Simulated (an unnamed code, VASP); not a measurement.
**ZnRh3 in VASP and in the unnamed code**

```
Zn Rh
1.0
    -1.89814    1.89814    3.78818
     1.89814   -1.89814    3.78818
     1.89814    1.89814   -3.78818
Zn Rh
1 3
Direct
  0.00000 0.00000 0.00000
  0.75000 0.25000 0.50000
  0.25000 0.75000 0.50000
  0.50000 0.50000 0.00000
```

Alike in both runs: task single point; functional LDA; k mesh 8 × 8 × 8; no spin polarisation.

|  | VASP | unnamed code |
| --- | --- | --- |
| version | VASP 6.6.1 | unnamed code |
| potentials or method | VASP PAW LDA potentials, release 64 (Zn, Rh_sv_GW), cutoff 620 eV | plane waves, PAW |
| occupations | fermi-dirac, width 0.1 eV | fermi-dirac |
| valence electrons in the cell | 63 | 63 |

The unnamed code gave:

```
pressure (GPa)                                                : -10.1
traceless stress, the component that is largest in VASP (GPa) : 0.37
```

Q: What did VASP give for the same quantities?

A: Pressure (GPa): -9.5; traceless stress, the component that is largest in VASP (GPa): 0.39.

LDA's correlation is that of Perdew and Zunger in VASP and of Perdew and Wang (1992) in the unnamed code.
